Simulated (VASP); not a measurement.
MgSe:

```
CELL_PARAMETERS angstrom
0.00000 3.00800 3.00800
3.00800 0.00000 3.00800
3.00800 3.00800 0.00000
ATOMIC_POSITIONS crystal
Se 0.75000 0.75000 0.75000
Mg 0.00000 0.00000 0.00000
```

Base run:

```yaml
Program: VASP 6.6.1
Functional: HSE06
Potentials_or_basis: VASP PAW PBE potentials, release 64 (Se, Mg)
Cutoff: 520 eV
k_mesh: 6 × 6 × 6
Occupations: fermi-dirac, width 0.05 eV
Spin: no spin polarisation
```

Its results: band gap on the k mesh 3.44 eV; pressure -1.6 GPa.

The run is repeated on the same cell with these changes: functional from HSE06 to PBE0; k mesh from 6 × 6 × 6 to 4 × 4 × 4. What comes out?

Band gap on the k mesh 4.16 eV; pressure -1.7 GPa.

Several settings changed at once.

Caveats: some runs use coarse meshes; the PAW data sets were made with another functional, which shifts forces and pressure a little.

Timing: of two timed runs behind this (inputs of 2 atoms), the shorter took 57 s of wall time and the longer 20 min, on one MPI rank of Intel Xeon 6975P-C (Granite Rapids) or virtual AMD Turin. The hosts were shared, so the times are rough.
